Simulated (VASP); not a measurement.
Wanted: the native input for a VASP 6.6.1 run.

| Property | Result |
| --- | --- |
| Task | single point |
| Functional | LDA |
| Potentials or basis | VASP PAW LDA potentials, release 64 (Ni) |
| Cutoff | 520 eV |
| k mesh | 17 × 17 × 9 |
| Occupations | fermi-dirac, width 0.05 eV |
| Spin | collinear spin, ferromagnetic start |
| Starting moments | [0.629, 0.629] μB |
| Dipole correction | no |
| Further INCAR settings | ALGO = Normal; EDIFF = 1e-06; NBANDS = 21 |

The structure of Ni lies in POSCAR:

```
Ni
1.0
    2.3165443457      0.0000000000      0.0000000000
   -1.1582721728      2.0061862524      0.0000000000
    0.0000000000      0.0000000000      3.8070422023
Ni
2
Direct
    0.3333333333      0.6666666667      0.2500000000
    0.6666666667      0.3333333333      0.7500000000
```

This isn't the form of Ni at room conditions, which is fcc.

One way to write it, as run:

INCAR

```
  PREC = Accurate
  ENCUT = 520
  EDIFF = 1E-6
  ISMEAR = -1
  SIGMA = 0.05
  LREAL = False
  LASPH = True
  NELM = 150
  ALGO = Normal
  ISIF = 2
  LWAVE = False
  LCHARG = True
  ISPIN = 2
  MAGMOM = 0.629 0.629
  LORBIT = 11
  LMAXMIX = 4
  LELF = True
  LVHAR = True
  NBANDS = 21
```

KPOINTS

```
regular mesh
0
Gamma
  17 17 9
```

Potentials or basis: VASP PAW LDA potentials, release 64 (Ni).

Launch:

```sh
$ cat potpaw_LDA.64/Ni/POTCAR > POTCAR
$ mpirun -np 1 vasp_std > vasp.out
```

It gave:

The pressure is 43.5 GPa. The net moment is 1.08 μB per cell, the site moments are Ni +0.53 μB and the valence electrons inside the program's atomic spheres are Ni 9.77.

Caveat: the cell stands under pressure.

Run time: 58 s on 1 thread of AMD EPYC 9R45 96-Core Processor (Zen 5) (shared host), peak memory 0.16 GiB.
